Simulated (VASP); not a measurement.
**VWF4: single point with PBEsol+U**

Crystal: VWF4.

```
V W F
1.0
     5.60508    0.00000    0.03774
     0.00000    5.63169    0.00000
    -0.02531    0.00000    4.28162
V W F
2 2 8
Cartesian
  2.7962 3.4358 1.0893
  2.7836 2.1959 3.2301
  -0.0063 0.6832 1.0704
  -0.0190 4.9484 3.2112
  1.3378 2.0870 1.7757
  4.2546 2.0870 0.4028
  4.2419 3.5447 2.5437
  1.3252 3.5447 3.9165
  1.5654 4.9466 1.8451
  4.0270 4.9466 0.3334
  4.0143 0.6851 2.4743
  1.5528 0.6851 3.9859
```

```yaml
Program: VASP 6.6.1
Task: single point
Functional: PBEsol
Potentials_or_basis: VASP PAW PBE potentials, release 64 (V_sv, W_sv, F)
Cutoff: 520 eV
k_mesh: 4 × 3 × 4
Occupations: fermi-dirac, width 0.1 eV
Spin: no spin polarisation
Hubbard_terms: V d U = 2.65 eV
```

```
Pressure               : 1.8 GPa
Largest force          : 0.151 eV/Å
Band gap on the k mesh : zero (bands 55 and 56 overlap by 0.55 eV)
```

Forces on the atoms (eV/Å):
```
V    0.000  0.081  0.000
V    0.000 -0.081  0.000
W    0.000 -0.087  0.000
W    0.000  0.087  0.000
F   -0.012  0.058  0.001
F    0.012  0.058 -0.001
F    0.012 -0.058 -0.001
F   -0.012 -0.058  0.001
F    0.144 -0.017 -0.040
F   -0.144 -0.017  0.040
F   -0.144  0.017  0.040
F    0.144  0.017 -0.040
```

Stress tensor (GPa, compression positive):
```
2.58 0.00 0.19
0.00 1.11 0.00
0.19 0.00 1.60
```

Levels at points of the mesh, in eV from the Fermi level:
```
           k point  band 52  band 53  band 54  band 55  band 56  band 57  band 58  band 59
(0.00, 0.00, 0.00)    -1.21    -1.15    -1.07     0.23     0.38     0.59     0.62     0.96
(0.50, 0.00, 0.00)    -1.26    -0.93    -0.92     0.25     0.28     0.70     0.73     0.85
(0.00, 0.00, 0.50)    -1.69    -1.06    -1.06     0.10     0.10     0.90     0.90     1.17
(0.50, 0.00, 0.50)    -1.59    -0.81    -0.81    -0.30    -0.30     1.30     1.30     1.44
```

Eigenvalues of the final occupation matrices:
| site | spin | trace | eigenvalues |
| --- | --- | --- | --- |
| site 1 d | 1 | 1.61 | 0.09 0.10 0.42 0.48 0.52 |
| site 1 d | 2 | 1.61 | 0.09 0.10 0.42 0.48 0.52 |
| site 2 d | 1 | 1.61 | 0.09 0.10 0.42 0.48 0.52 |
| site 2 d | 2 | 1.61 | 0.09 0.10 0.42 0.48 0.52 |

Run time: 3.9 min on 1 thread of Intel(R) Xeon(R) Platinum 8488C (Sapphire Rapids), with other jobs on the host, peak memory 0.3 GiB.

Caveat: the k points lie up to 0.37 Å⁻¹ apart, too coarse for converged energies and pressures of a metal; the PAW data sets were made with another functional, which shifts forces and pressure a little; spin-orbit coupling is left out, which moves the levels of the heavy elements; the run has no spin polarisation; U without spin polarisation on a metal has little footing.
